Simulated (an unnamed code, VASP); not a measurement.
One calculation of WSe2, two programs

File INCAR:

```
SYSTEM = WSe2
PREC = Accurate ; ENCUT = 520
EDIFF = 1E-7 ; ISMEAR = -1
SIGMA = 0.02 ; LREAL = .False.
LASPH = .True. ; NELM = 60
ALGO = Normal ; ISIF = 2
LWAVE = .False. ; LCHARG = .True.
LDIPOL = .True. ; IDIPOL = 3
DIPOL = 0.5 0.5 0.288 ; GGA = PE
LELF = .True. ; LVHAR = .True.
LVACPOTAV = .True. ; NBANDS = 20
```

File KPOINTS:

```
Automatic mesh
0
Gamma
  12 12 1
  0 0 0
```

File POSCAR:

```
WSe2
1.0
    3.2481338197      0.0000000000      0.0000000000
   -1.6240669099      2.8129664028      0.0000000000
    0.0000000000      0.0000000000     31.2377754424
W Se
1 2
Direct
    0.3333333333      0.6666666667      0.2881127056
    0.6666666667      0.3333333333      0.3420605389
    0.6666666667      0.3333333333      0.2341648723
```

Input for the unnamed code:

```yaml
crystal:
  lattice:
    - [3.2481338197, 0.0, 0.0]
    - [-1.6240669099, 2.8129664028, 0.0]
    - [0.0, 0.0, 31.2377754424]
  atoms:
    - { symbol: W, position: [0.3333333333, 0.6666666667, 0.2881127056] }
    - { symbol: Se, position: [0.6666666667, 0.3333333333, 0.3420605389] }
    - { symbol: Se, position: [0.6666666667, 0.3333333333, 0.2341648723] }
  periodic: [true, true, false]
kpoints:
  mp_grid: { grid: [12, 12, 1] }
  band_path:
    path:
      - [0.0, 0.0, 0.0]
      - [0.5, 0.0, 0.0]
      - [0.3333333333, 0.3333333333, 0.0]
      - [0.174479, 0.174479, 0.0]
    npoints: 1
hamiltonian:
  xc: pbe
scf:
  occupations: { method: fermi_dirac, width: 0.02 }
  n_extra_bands: 4
output:
  forces: true
  stress: true
  eigenvalues: true
  write_density: true
  write_potential: true
  elf: true
  volumetric_format: npy
```

Change from the starting cell: hydrostatic strain -2.0%.

Alike in both runs: task single point; functional PBE; k mesh 12 × 12 × 1; occupations fermi-dirac, width 0.02 eV; no spin polarisation.

|  | VASP | unnamed code |
| --- | --- | --- |
| version | VASP 6.6.1 | unnamed code |
| potentials or method | VASP PAW PBE potentials, release 64 (W_sv, Se) | plane waves, PAW |
| plane-wave cutoff (eV) | 520 | 420 |
| valence electrons in the cell | 26 | 46 |

|  | VASP | unnamed code | unnamed code less VASP |
| --- | --- | --- | --- |
| gap on the k mesh at the Fermi level (eV) | 1.64 | 1.64 | -0.001 |
| rms of the force components (eV/Å) | 0.193 | 0.169 | -0.0241 |

Atom by atom the forces differ by 0.024 eV/Å (rms over components). With one functional, cell and mesh, what is left measures potentials, basis and numerics. VASP's potentials hold 26 valence electrons a cell and the unnamed code's 46, so a difference there can come from the potentials and not from the codes. The unnamed code's warnings: xc potential rough in thin density.

Spin-orbit coupling is off throughout.

Cost of the runs:

- unnamed code: 6.4 s of wall time on 2 threads of an AMD EPYC 7R13 (Zen 3), started by `dft run input.yaml --threads 2 --pin off --max-ram 18432MiB --backend cpu --events-out ev --progress --plain --runs-dir out`.

Each time is that of a single run on a host shared with other jobs, which can slow it. A run may also have computed things that aren't shown. The unnamed code was a development build. These times show the scale of the cost.
